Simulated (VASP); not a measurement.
# ZnSnN2 (P-1) in VASP: single point with PBE

Aim: the single point of ZnSnN2 with PBE.

Program: VASP 6.6.1. These are calculated values, not measurements. Logs are shortened: lines on timing, memory, paths and dates and some standing lists are left out, and cuts for length are marked.

## (1) The cell of the first run

The typed cell holds 4 atoms: a = 5.462 Å, b = 5.468 Å, c = 5.465 Å, α = 33.83°, β = 33.55°, γ = 33.69°.

## (2) Single point, PBE (shear xy strain -1.0%)

INCAR reads:

```
PREC     = Accurate       # precision mode
ENCUT    = 520            # plane-wave cutoff, eV
EDIFF    = 1E-6           # SCF threshold, eV
ISMEAR   = -1             # smearing method
SIGMA    = 0.02           # smearing width, eV
LREAL    = False          # projectors in reciprocal space
LASPH    = True           # aspherical terms in the spheres
NELM     = 80             # most SCF steps
ALGO     = Normal         # electronic algorithm
ISIF     = 2              # what is computed and relaxed
LWAVE    = False          # write WAVECAR
LCHARG   = False          # write CHGCAR
GGA      = PE             # functional
NBANDS   = 26             # bands
```

KPOINTS reads:

```
Automatic mesh
0
Gamma
  10 10 10
```

POSCAR reads:

```
ZnSnN2
1.0
    1.5791154611      0.9064237792      5.1498174717
   -1.5882588833      0.9222606509      5.1498174717
    0.0091434222     -1.8286844304      5.1498174717
Zn Sn N
1 1 2
Direct
    1.0000000000      0.0000000000      0.0000000000
    0.5000000000      0.5000000000      0.5000000000
    0.2478307410      0.2450852692      0.2464625069
    0.7521692590      0.7549147308      0.7535374931
```

Potentials or basis: VASP PAW PBE potentials, release 64 (Zn, Sn_d, N).

Started as:

```sh
cat potpaw_PBE.64/Zn/POTCAR potpaw_PBE.64/Sn_d/POTCAR potpaw_PBE.64/N/POTCAR > POTCAR
mpirun -np 1 vasp_std > vasp.out
```

OUTCAR:

```text
PREC = Accurate
   ENCUT = 520
   EDIFF = 1E-6
   ISMEAR = -1
   LREAL = False
   LASPH = True
   NELM = 80
   ISIF = 2
   GGA = PE

 ion  position               nearest neighbor table
   1  0.000  0.000  0.000-   4 2.26   3 2.26   3 2.27   4 2.27   3 2.28   4 2.28   2 3.15   2 3.15
                             2 3.16   2 3.16   2 3.16   2 3.16
   2  0.500  0.500  0.500-   3 2.20   4 2.20   4 2.21   3 2.21   4 2.21   3 2.21   1 3.15   1 3.15
                             1 3.16   1 3.16   1 3.16   1 3.16
   3  0.248  0.245  0.246-   2 2.20   2 2.21   2 2.21   1 2.26   1 2.27   1 2.28
   4  0.752  0.755  0.754-   2 2.20   2 2.21   2 2.21   1 2.26   1 2.27   1 2.28

  LATTYP: Found a triclinic cell.
 ALAT       =    10.4607193976
 B/A-ratio  =     0.6029465298
 C/A-ratio  =     0.9041338014
 COS(alpha) =     0.0009532347
 COS(beta)  =     0.6535410410
 COS(gamma) =     0.7541100805

  Lattice vectors:

 A1 = (   0.0091434222,  -1.8286844301, -10.2996349434)
 A2 = (   3.1582309222,   1.8128475587,  -5.1498174717)
 A3 = (  -4.7190595389,  -6.3766401984,  -5.1498174717)

Analysis of symmetry for initial positions (statically):
=====================================================================
 Subroutine PRICEL returns:
 Original cell was already a primitive cell.

 Routine SETGRP: Setting up the symmetry group for a
 triclinic supercell.

 Subroutine GETGRP returns: Found  2 space group operations
 (whereof  2 operations were pure point group operations)
 out of a pool of  2 trial point group operations.

The static configuration has the point symmetry S_2 .

Analysis of symmetry for dynamics (positions and initial velocities):
=====================================================================
 Subroutine PRICEL returns:
 Original cell was already a primitive cell.

 Routine SETGRP: Setting up the symmetry group for a
 triclinic supercell.

 Subroutine GETGRP returns: Found  2 space group operations
 (whereof  2 operations were pure point group operations)
 out of a pool of  2 trial point group operations.

The dynamic configuration has the point symmetry S_2 .

 Subroutine INISYM returns: Found  2 space group operations
 (whereof  2 operations are pure point group operations),
 and found     1 'primitive' translations

----------------------------------------------------------------------------------------

                                     Primitive cell

  volume of cell :      44.7415

  direct lattice vectors                    reciprocal lattice vectors
     1.579115461  0.906423779  5.149817472     0.316638236  0.183863593  0.064727213
    -1.588258883  0.922260651  5.149817472    -0.314815386  0.180706325  0.064727213
     0.009143422 -1.828684430  5.149817472    -0.001822850 -0.364569919  0.064727213

  length of vectors
     5.462218386  5.467517808  5.464868740     0.371826849  0.368718206  0.370275790

  position of ions in fractional coordinates (direct lattice)
     0.000000000  0.000000000  0.000000000
     0.500000000  0.500000000  0.500000000
     0.247830741  0.245085269  0.246462507
     0.752169259  0.754914731  0.753537493

  ion indices of the primitive-cell ions
   primitive index   ion index
                 1           1
                 2           2
                 3           3
                 4           4

----------------------------------------------------------------------------------------

 KPOINTS: Automatic mesh

Automatic generation of k-mesh.
 Grid dimensions read from file:
 generate k-points for:   10   10   10

 Generating k-lattice:

  Cartesian coordinates                     Fractional coordinates (reciprocal lattice)
     0.031663824  0.018386359  0.006472721     0.100000000 -0.000000000  0.000000000
    -0.031481539  0.018070633  0.006472721    -0.000000000  0.100000000  0.000000000
    -0.000182285 -0.036456992  0.006472721    -0.000000000 -0.000000000  0.100000000

  Length of vectors
     0.037182685  0.036871821  0.037027579

  Shift w.r.t. Gamma in fractional coordinates (k-lattice)
     0.000000000  0.000000000  0.000000000

 Subroutine IBZKPT returns following result:
 ===========================================

 Found    504 irreducible k-points:

 Following reciprocal coordinates:
            Coordinates               Weight
  0.000000  0.000000  0.000000      1.000000
  0.100000 -0.000000  0.000000      2.000000
  0.200000 -0.000000  0.000000      2.000000
  0.300000  0.000000  0.000000      2.000000
  0.400000 -0.000000  0.000000      2.000000
  0.500000 -0.000000  0.000000      1.000000
[... 16 lines left out ...]
 -0.400000  0.200000 -0.000000      2.000000
 -0.300000  0.200000 -0.000000      2.000000
 [... further k-points ...]
   k-points           NKPTS =    504   k-points in BZ     NKDIM =    504   number of bands    NBANDS=     26
   number of dos      NEDOS =    301   number of ions     NIONS =      4
   total plane-waves  NPLWV =  74088
   dimension x,y,z NGX =    42 NGY =   42 NGZ =   42
   dimension x,y,z NGXF=    84 NGYF=   84 NGZF=   84
   ions per type =               1   1   2
   NGX,Y,Z   is equivalent  to a cutoff of  12.78, 12.77, 12.78 a.u.
   NGXF,Y,Z  is equivalent  to a cutoff of  25.57, 25.54, 25.55 a.u.
 SYSTEM =  unknown system
   PREC   = accura    normal or accurate (medium, high low for compatibility)
   ISTART =      0    job   : 0-new  1-cont  2-samecut
   ICHARG =      2    charge: 1-file 2-atom 10-const
   ISPIN  =      1    spin polarized calculation?
   LNONCOLLINEAR =      F non collinear calculations
   LSORBIT =      F    spin-orbit coupling
   LASPH  =      T    aspherical Exc in radial PAW
   ENCUT  =  520.0 eV  38.22 Ry    6.18 a.u.  10.16 10.17 10.16*2*pi/ulx,y,z
   NELM   =     80;   NELMIN=  2; NELMDL= -5     # of ELM steps
   EDIFF  = 0.1E-05   stopping-criterion for ELM
   LREAL  =      F    real-space projection
   EDIFFG = 0.1E-04   stopping-criterion for IOM
   NSW    =      0    number of steps for IOM
   IBRION =     -1    ionic relax: 0-MD 1-quasi-New 2-CG
   NFREE  =      0    steps in history (QN), initial steepest desc. (CG)
   ISIF   =      2    stress and relaxation
   ISYM   =      2    0-nonsym 1-usesym 2-fastsym
   POTIM  = 0.5000    time-step for ionic-motion
   TEBEG  =    0.0;   TEEND  =   0.0 temperature during run
   PSTRESS=    0.0 pullay stress
   NELECT =      36.0000    total number of electrons
   NUPDOWN=      -1.0000    fix difference up-down
   EMIN   =  10.00;   EMAX   =-10.00  energy-range for DOS
   EFERMI =   0.00;   METHOD = LEGACY
   ISMEAR =    -1;   SIGMA  =   0.02  broadening in eV -4-tet -1-fermi 0-gaus
   EFERMI_NEDOS =   21; number of points for ismear=-14 and -15
   IALGO  =     38    algorithm
   IMIX   =      4    mixing-type and parameters
     AMIX     =   0.40;   BMIX     =  1.00
     AMIX_MAG =   1.60;   BMIX_MAG =  1.00
  volume/ion in A,a.u.               =      11.19        75.48
  Fermi-wavevector in a.u.,A,eV,Ry     =   1.522669  2.877427 31.545395  2.318521
  Thomas-Fermi vector in A             =   2.631217
   LORBIT       =      0    0 simple, 1 ext, 2 COOP (PROOUT), +10 PAW based schemes
   GGA     = PE    functional components
[... 5 lines left out ...]
 non-spin polarized calculation
  energy-cutoff  :      520.00
  volume of cell :       44.74
 maximum number of plane-waves:      1222
 NGX is ok and might be reduce to    42
   NGX = 21   NGY = 21   NGZ = 21

 number of electron      35.9999995 magnetization

 Free energy of the ion-electron system (eV)
  ---------------------------------------------------
  ext. energy  EPLUGINS =         0.00000000
  ---------------------------------------------------
  free energy    TOTEN  =       -20.30539207 eV

  energy without entropy =      -20.30539207  energy(sigma->0) =      -20.30539207

 E-fermi :   8.0072     XC(G=0): -12.3424

 val. band max:        7.6296499758   @ k =   0.0000  -0.2000   0.2000
 cond. band min:       8.3581571971   @ k =   0.0000   0.0000   0.0000
 fundamental gap:      0.7285072213
 Fermi energy:         8.0071619877

 k-point     1 :       0.0000    0.0000    0.0000
  band No.  band energies     occupation
      1     -13.4364      2.00000
      2     -13.4255      2.00000
      3     -13.4149      2.00000
      4     -13.2357      2.00000
      5     -13.2320      2.00000
      6      -9.0420      2.00000
[... 18 lines left out ...]
     25      21.3739      0.00000
     26      21.5842      0.00000

 k-point     2 :       0.1000   -0.0000    0.0000
  band No.  band energies     occupation
      1     -13.4409      2.00000
      2     -13.4094      2.00000
      3     -13.4017      2.00000
      4     -13.2628      2.00000
      5     -13.2364      2.00000
      6      -8.8858      2.00000
[... 18 lines left out ...]
     25      20.6720      0.00000
     26      20.8787      0.00000

 k-point     3 :       0.2000   -0.0000    0.0000
  band No.  band energies     occupation
      1     -13.5150      2.00000
      2     -13.3559      2.00000
      3     -13.3395      2.00000
      4     -13.3124      2.00000
      5     -13.2438      2.00000
      6      -8.4224      2.00000
[... 18 lines left out ...]
     25      18.3684      0.00000
     26      19.8604      0.00000

 k-point     4 :       0.3000    0.0000    0.0000
  band No.  band energies     occupation
      1     -13.6190      2.00000
      2     -13.3856      2.00000
      3     -13.2936      2.00000
      4     -13.2680      2.00000
      5     -13.2152      2.00000
      6      -7.6923      2.00000
[... 18 lines left out ...]
     25      17.6382      0.00000
     26      19.5383      0.00000
[... 496 lines left out ...]
      1     -13.6294      2.00000
      2     -13.3854      2.00000
      3     -13.3685      2.00000
      4     -13.2596      2.00000
      5     -13.1682      2.00000
      6      -6.4024      2.00000
[... 18 lines left out ...]
     25      17.8593      0.00000
     26      18.5472      0.00000

 k-point    23 :      -0.4000    0.2000   -0.0000
  band No.  band energies     occupation
      1     -13.6397      2.00000
      2     -13.3951      2.00000
      3     -13.3757      2.00000
      4     -13.2054      2.00000
      5     -13.2011      2.00000
      6      -5.9551      2.00000
[... 18 lines left out ...]
     25      17.9075      0.00000
     26      18.3607      0.00000

 k-point    24 :      -0.3000    0.2000   -0.0000
  band No.  band energies     occupation
      1     -13.6256      2.00000
      2     -13.3863      2.00000
      3     -13.3677      2.00000
      4     -13.2605      2.00000
      5     -13.1715      2.00000
      6      -6.5002      2.00000
[... 18 lines left out ...]
     25      17.3166      0.00000
     26      17.9355      0.00000

 [... further k-points ...]
[... 5 lines left out ...]
  --------------------------------------------------------------------------------------
  -------------------------------------------------------------------------------------
  Total        1.9482436      1.9555104      1.9066512      0.3528398      0.0013399     -0.1294620
  in kB       69.7659385     70.0261602     68.2765282     12.6350727      0.0479823     -4.6359888
  external PRESSURE =      69.3562090 kB  Pullay stress =       0.0000000 kB

 VOLUME and BASIS-vectors are now :
 -----------------------------------------------------------------------------
  energy-cutoff  :      520.00
  volume of cell :       44.74
      direct lattice vectors                 reciprocal lattice vectors
     1.579115461  0.906423779  5.149817472     0.316638236  0.183863593  0.064727213
    -1.588258883  0.922260651  5.149817472    -0.314815386  0.180706325  0.064727213
     0.009143422 -1.828684430  5.149817472    -0.001822850 -0.364569919  0.064727213

 POSITION                                       TOTAL-FORCE (eV/Angst)
 -----------------------------------------------------------------------------------
      0.00000      0.00000      0.00000         0.000000      0.000000      0.000000
      0.00000     -0.00000      7.72473        -0.000000     -0.000000      0.000000
      0.00435     -0.00003      3.80766         0.003500     -0.000050      0.189429
     -0.00435      0.00003     11.64179        -0.003500      0.000050     -0.189429
 -----------------------------------------------------------------------------------
    total drift:                                0.000000      0.000000      0.000000

  FREE ENERGIE OF THE ION-ELECTRON SYSTEM (eV)
  ---------------------------------------------------
  free  energy   TOTEN  =       -20.3053920655 eV

  energy  without entropy=      -20.3053920655  energy(sigma->0) =      -20.30539207
```

Wall time 11 min (1 thread of Intel Xeon 6975P-C (Granite Rapids), shared host); peak memory 0.72 GiB.

Results:

```yaml
Free_energy: -20.3054 eV
Pressure: 6.9 GPa
Largest_force: 0.189 eV/Å
Band_gap_on_the_k_mesh: 0.73 eV, indirect (least direct gap 0.80 eV)
```

Forces on the atoms (eV/Å):
```
Zn   0.000  0.000  0.000
Sn   0.000  0.000  0.000
N    0.004  0.000  0.189
N   -0.004  0.000 -0.189
```

Caveat: the cell differs from its parent crystal (shear xy strain -1.0%); spin-orbit coupling is left out, which moves the levels of the heavy elements. A k mesh can miss the band edges.
